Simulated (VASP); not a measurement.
# Si (Fd-3m) in VASP: a series of runs

Runs on Si. Level: PBE. Tasks: relaxation of cell and atoms, single point.

Everything below comes from runs of VASP 6.6.1. Logs are shortened: lines on timing, memory, paths and dates and some standing lists are left out, and cuts for length are marked.

### Step 1. The cell of the first run

The structure is cubic, space group Fd-3m (No. 227). The conventional cell has a = 5.431 Å, b = 5.431 Å, c = 5.431 Å, α = 90.00°, β = 90.00°, γ = 90.00°. Si (site symmetry -43m) has 4 Si at 2.35 Å within 3.1 Å.

### Step 2. Relaxation of cell and atoms, PBE

Contents of INCAR:

```
PREC = Accurate
ENCUT = 500
EDIFF = 1E-7
ISMEAR = 0
SIGMA = 0.02
LREAL = F
LASPH = T
NELM = 120
ALGO = Normal
ISIF = 3
LWAVE = F
LCHARG = F
GGA = PE
IBRION = 2
NSW = 100
EDIFFG = -0.002
GGA_COMPAT = F
NELMIN = 4
```

Contents of KPOINTS:

```
regular mesh
0
Gamma
  10 10 10
```

Contents of POSCAR:

```
Si
1.0
    0.0000000000      2.7154705000      2.7154705000
    2.7154705000      0.0000000000      2.7154705000
    2.7154705000      2.7154705000      0.0000000000
Si
2
Direct
    0.0000000000      0.0000000000      0.0000000000
    0.2500000000      0.2500000000      0.2500000000
```

Potentials or basis: VASP PAW PBE potentials, release 64 (Si).

Started as:

```
$ cat potpaw_PBE.64/Si/POTCAR > POTCAR
$ mpirun -np 1 vasp_std > vasp.out
```

OUTCAR:

```text
PREC = Accurate
   ENCUT = 500
   EDIFF = 1E-7
   ISMEAR = 0
   LREAL = F
   LASPH = T
   NELM = 120
   ISIF = 3
   GGA = PE
   IBRION = 2
   NSW = 100
   EDIFFG = -0.002
   NELMIN = 4

 ion  position               nearest neighbor table
   1  0.000  0.000  0.000-   2 2.35   2 2.35   2 2.35   2 2.35
   2  0.250  0.250  0.250-   1 2.35   1 2.35   1 2.35   1 2.35

  LATTYP: Found a face centered cubic cell.
 ALAT       =     5.4309410000

  Lattice vectors:

 A1 = (   0.0000000000,   2.7154705000,   2.7154705000)
 A2 = (   2.7154705000,   0.0000000000,   2.7154705000)
 A3 = (   2.7154705000,   2.7154705000,   0.0000000000)

Analysis of symmetry for initial positions (statically):
=====================================================================
 Subroutine PRICEL returns:
 Original cell was already a primitive cell.

 Routine SETGRP: Setting up the symmetry group for a
 face centered cubic supercell.

 Subroutine GETGRP returns: Found 48 space group operations
 (whereof 24 operations were pure point group operations)
 out of a pool of 48 trial point group operations.

The static configuration has the point symmetry T_d .
 The point group associated with its full space group is O_h .

Analysis of symmetry for dynamics (positions and initial velocities):
=====================================================================
 Subroutine PRICEL returns:
 Original cell was already a primitive cell.

 Routine SETGRP: Setting up the symmetry group for a
 face centered cubic supercell.

 Subroutine GETGRP returns: Found 48 space group operations
 (whereof 24 operations were pure point group operations)
 out of a pool of 48 trial point group operations.

The dynamic configuration has the point symmetry T_d .
 The point group associated with its full space group is O_h .

 Subroutine INISYM returns: Found 48 space group operations
 (whereof 24 operations are pure point group operations),
 and found     1 'primitive' translations

----------------------------------------------------------------------------------------

                                     Primitive cell

  volume of cell :      40.0466

  direct lattice vectors                    reciprocal lattice vectors
     0.000000000  2.715470500  2.715470500    -0.184130154  0.184130154  0.184130154
     2.715470500  0.000000000  2.715470500     0.184130154 -0.184130154  0.184130154
     2.715470500  2.715470500  0.000000000     0.184130154  0.184130154 -0.184130154

  length of vectors
     3.840255209  3.840255209  3.840255209     0.318922781  0.318922781  0.318922781

  position of ions in fractional coordinates (direct lattice)
     0.000000000  0.000000000  0.000000000
     0.250000000  0.250000000  0.250000000

  ion indices of the primitive-cell ions
   primitive index   ion index
                 1           1
                 2           2

----------------------------------------------------------------------------------------

 KPOINTS: regular mesh

Automatic generation of k-mesh.
 Grid dimensions read from file:
 generate k-points for:   10   10   10

 Generating k-lattice:

  Cartesian coordinates                     Fractional coordinates (reciprocal lattice)
    -0.018413015  0.018413015  0.018413015     0.100000000  0.000000000  0.000000000
     0.018413015 -0.018413015  0.018413015     0.000000000  0.100000000  0.000000000
     0.018413015  0.018413015 -0.018413015     0.000000000  0.000000000  0.100000000

  Length of vectors
     0.031892278  0.031892278  0.031892278

  Shift w.r.t. Gamma in fractional coordinates (k-lattice)
     0.000000000  0.000000000  0.000000000

 Subroutine IBZKPT returns following result:
 ===========================================

 Found     47 irreducible k-points:

 Following reciprocal coordinates:
            Coordinates               Weight
  0.000000  0.000000  0.000000      1.000000
  0.100000  0.000000  0.000000      8.000000
  0.200000  0.000000  0.000000      8.000000
  0.300000  0.000000  0.000000      8.000000
  0.400000  0.000000  0.000000      8.000000
  0.500000  0.000000  0.000000      4.000000
[... 16 lines left out ...]
  0.300000  0.300000  0.000000      6.000000
  0.400000  0.300000  0.000000     24.000000
 [... further k-points ...]
   k-points           NKPTS =     47   k-points in BZ     NKDIM =     47   number of bands    NBANDS=      8
   number of dos      NEDOS =    301   number of ions     NIONS =      2
   total plane-waves  NPLWV =  21952
   dimension x,y,z NGX =    28 NGY =   28 NGZ =   28
   dimension x,y,z NGXF=    56 NGYF=   56 NGZF=   56
   ions per type =               2
   NGX,Y,Z   is equivalent  to a cutoff of  12.12, 12.12, 12.12 a.u.
   NGXF,Y,Z  is equivalent  to a cutoff of  24.24, 24.24, 24.24 a.u.
 SYSTEM =  unknown system
   PREC   = accura    normal or accurate (medium, high low for compatibility)
   ISTART =      0    job   : 0-new  1-cont  2-samecut
   ICHARG =      2    charge: 1-file 2-atom 10-const
   ISPIN  =      1    spin polarized calculation?
   LNONCOLLINEAR =      F non collinear calculations
   LSORBIT =      F    spin-orbit coupling
   LASPH  =      T    aspherical Exc in radial PAW
   ENCUT  =  500.0 eV  36.75 Ry    6.06 a.u.   7.00  7.00  7.00*2*pi/ulx,y,z
   NELM   =    120;   NELMIN=  4; NELMDL= -5     # of ELM steps
   EDIFF  = 0.1E-06   stopping-criterion for ELM
   LREAL  =      F    real-space projection
   EDIFFG = -.2E-02   stopping-criterion for IOM
   NSW    =    100    number of steps for IOM
   IBRION =      2    ionic relax: 0-MD 1-quasi-New 2-CG
   NFREE  =      1    steps in history (QN), initial steepest desc. (CG)
   ISIF   =      3    stress and relaxation
   ISYM   =      2    0-nonsym 1-usesym 2-fastsym
   POTIM  = 0.5000    time-step for ionic-motion
   TEBEG  =    0.0;   TEEND  =   0.0 temperature during run
   PSTRESS=    0.0 pullay stress
   NELECT =       8.0000    total number of electrons
   NUPDOWN=      -1.0000    fix difference up-down
   EMIN   =  10.00;   EMAX   =-10.00  energy-range for DOS
   EFERMI =   0.00;   METHOD = LEGACY
   ISMEAR =     0;   SIGMA  =   0.02  broadening in eV -4-tet -1-fermi 0-gaus
   EFERMI_NEDOS =   21; number of points for ismear=-14 and -15
   IALGO  =     38    algorithm
   IMIX   =      4    mixing-type and parameters
     AMIX     =   0.40;   BMIX     =  1.00
     AMIX_MAG =   1.60;   BMIX_MAG =  1.00
  volume/ion in A,a.u.               =      20.02       135.12
  Fermi-wavevector in a.u.,A,eV,Ry     =   0.957010  1.808486 12.461139  0.915868
  Thomas-Fermi vector in A             =   2.085989
   LORBIT       =      0    0 simple, 1 ext, 2 COOP (PROOUT), +10 PAW based schemes
   GGA     = PE    functional components
   LHFCALC =     F    Hartree Fock is set to
   AEXX    =    0.0000 exact exchange contribution
   IVDW    =     0    specifies the selected vdW correction
   LEPSILON=     F    determine dielectric tensor
   LRPA    =     F    only Hartree local field effects (RPA)
 conjugate gradient relaxation of ions
 non-spin polarized calculation
 Gauss-broadening in eV      SIGMA  =   0.02
  energy-cutoff  :      500.00
  volume of cell :       40.05
 maximum number of plane-waves:      1034
   NGX = 13   NGY = 13   NGZ = 13

--------------------------------------- Ionic step        1  -------------------------------------------

 number of electron       8.0000001 magnetization

 Free energy of the ion-electron system (eV)
  ---------------------------------------------------
  ext. energy  EPLUGINS =         0.00000000
  ---------------------------------------------------
  free energy    TOTEN  =       -10.84419072 eV

  energy without entropy =      -10.84419072  energy(sigma->0) =      -10.84419072

------------------------ aborting loop because EDIFF is reached ----------------------------------------

  FORCE on cell =-STRESS in cart. coord.  units (eV):
  Direction    XX          YY          ZZ          XY          YZ          ZX
  --------------------------------------------------------------------------------------
  -------------------------------------------------------------------------------------
  Total        0.4816173      0.4816173      0.4816173      0.0000000      0.0000000      0.0000000
  in kB       19.2684769     19.2684769     19.2684769      0.0000000      0.0000000      0.0000000
  external PRESSURE =      19.2684769 kB  Pullay stress =       0.0000000 kB
[... 57 lines left out ...]
  energy  without entropy=      -10.8469153434  energy(sigma->0) =      -10.84691534

--------------------------------------- Ionic step        3  -------------------------------------------

 number of electron       8.0000000 magnetization

 Free energy of the ion-electron system (eV)
  ---------------------------------------------------
  ext. energy  EPLUGINS =         0.00000000
  ---------------------------------------------------
  free energy    TOTEN  =       -10.84911375 eV

  energy without entropy =      -10.84911375  energy(sigma->0) =      -10.84911375

 E-fermi :   5.7181     XC(G=0):  -9.3277

 val. band max:        5.6176428530   @ k =   0.0000   0.0000   0.0000
 cond. band min:       6.2353092932   @ k =   0.4000   0.4000   0.0000
 fundamental gap:      0.6176664403
 Fermi energy:         5.7181193629

 k-point     1 :       0.0000    0.0000    0.0000
  band No.  band energies     occupation
      1      -6.1980      2.00000
      2       5.6176      2.00000
      3       5.6176      2.00000
      4       5.6176      2.00000
      5       8.1746      0.00000
      6       8.1746      0.00000
      7       8.1746      0.00000
      8       8.7532      0.00000
[... 243 lines left out ...]
 k-point    24 :       0.4000    0.3000    0.0000
  band No.  band energies     occupation
      1      -4.0751      2.00000
      2       0.2248      2.00000
      3       2.8238      2.00000
      4       3.2335      2.00000
      5       6.6944      0.00000
      6       7.8833      0.00000
      7      12.4736      0.00000
      8      12.6139      0.00000

 [... further k-points ...]
[... 5 lines left out ...]
  --------------------------------------------------------------------------------------
  -------------------------------------------------------------------------------------
  Total        0.0013761      0.0013761      0.0013761      0.0000000      0.0000000      0.0000000
  in kB        0.0539301      0.0539301      0.0539301      0.0000000      0.0000000      0.0000000
  external PRESSURE =       0.0539301 kB  Pullay stress =       0.0000000 kB
[... 17 lines left out ...]
  FREE ENERGIE OF THE ION-ELECTRON SYSTEM (eV)
  ---------------------------------------------------
  free  energy   TOTEN  =       -10.8491137454 eV

  energy  without entropy=      -10.8491137454  energy(sigma->0) =      -10.84911375

 reached required accuracy - stopping structural energy minimisation
```

It took 56 s on 1 thread of Intel Xeon (Emerald Rapids), shared host; peak memory 0.15 GiB.

What came out:

```
Free energy                           : -10.8491 eV
Relaxed volume                        : 20.44 Å³/atom
Relaxed cell                          : a = 3.867 Å, b = 3.867 Å, c = 3.867 Å, α = 60.00°, β = 60.00°, γ = 60.00°
Space group after relaxing (to 0.1 Å) : Fd-3m (No. 227)
Energy gained by relaxing             : 2.5 meV/atom
Ionic steps                           : 3
Pressure after relaxing               : 0.0 GPa
Band gap on the k mesh                : 0.62 eV (least direct gap 2.56 eV)
```

Step by step:
| step | energy change (eV) | largest force (eV/Å) | pressure (GPa) | volume (Å³) |
| --- | --- | --- | --- | --- |
| 1 | 0.0000 | 0.0000 | 1.93 | 40.05 |
| 2 | -0.0027 | 0.0000 | -1.20 | 41.46 |
| 3 | -0.0049 | 0.0000 | 0.01 | 40.88 |

Final structure:
```
Si
1.0
     0.00000    2.73423    2.73423
     2.73423    0.00000    2.73423
     2.73423    2.73423    0.00000
Si
2
Cartesian
  0.0000 0.0000 0.0000
  1.3671 1.3671 1.3671
```

### Step 3. Single point, PBE

This run uses another cell than the first one, of 20.46 Å³/atom.

Contents of INCAR:

```
SYSTEM = Si
PREC = Accurate
ENCUT = 500
EDIFF = 1E-6
ISMEAR = 0
SIGMA = 0.02
LREAL = .False.
LASPH = .True.
NELM = 120
ALGO = Normal
ISIF = 2
LWAVE = .False.
LCHARG = .False.
GGA = PE
NBANDS = 11
GGA_COMPAT = .False.
```

Contents of KPOINTS:

```
regular mesh
0
Gamma
  10 10 10
  0 0 0
```

Contents of POSCAR:

```
Si
1.0
    0.0000000000      2.7351086630      2.7351086630
    2.7351086630      0.0000000000      2.7351086630
    2.7351086630      2.7351086630      0.0000000000
Si
2
Direct
    0.0000000000      0.0000000000      0.0000000000
    0.2500000000      0.2500000000      0.2500000000
```

Potentials or basis: VASP PAW PBE potentials, release 64 (Si).

Started as:

```
$ cat potpaw_PBE.64/Si/POTCAR > POTCAR
$ mpirun -np 1 vasp_std > vasp.out
```

Wall time 7.8 s (1 thread of Intel Xeon 8481C, shared host); peak memory 0.15 GiB.

It converged, with:

| Property | Result |
| --- | --- |
| Free energy | -10.8492 eV |
| Pressure | -0.1 GPa |
| Band gap on the k mesh | 0.62 eV (least direct gap 2.56 eV) |

Levels at points of the mesh, in eV from the valence-band top:
```csv
k point,band 1,band 2,band 3,band 4,band 5,band 6,band 7,band 8,band 9
"(0.00, 0.00, 0.00)",-11.81,0.00,0.00,0.00,2.56,2.56,2.56,3.12,7.71
"(0.50, 0.00, 0.00)",-9.53,-6.86,-1.18,-1.18,1.46,3.35,3.35,7.70,10.49
"(0.50, 0.50, 0.00)",-7.74,-7.74,-2.79,-2.79,0.75,0.75,9.93,9.93,10.90
```

A k mesh can miss the band edges.
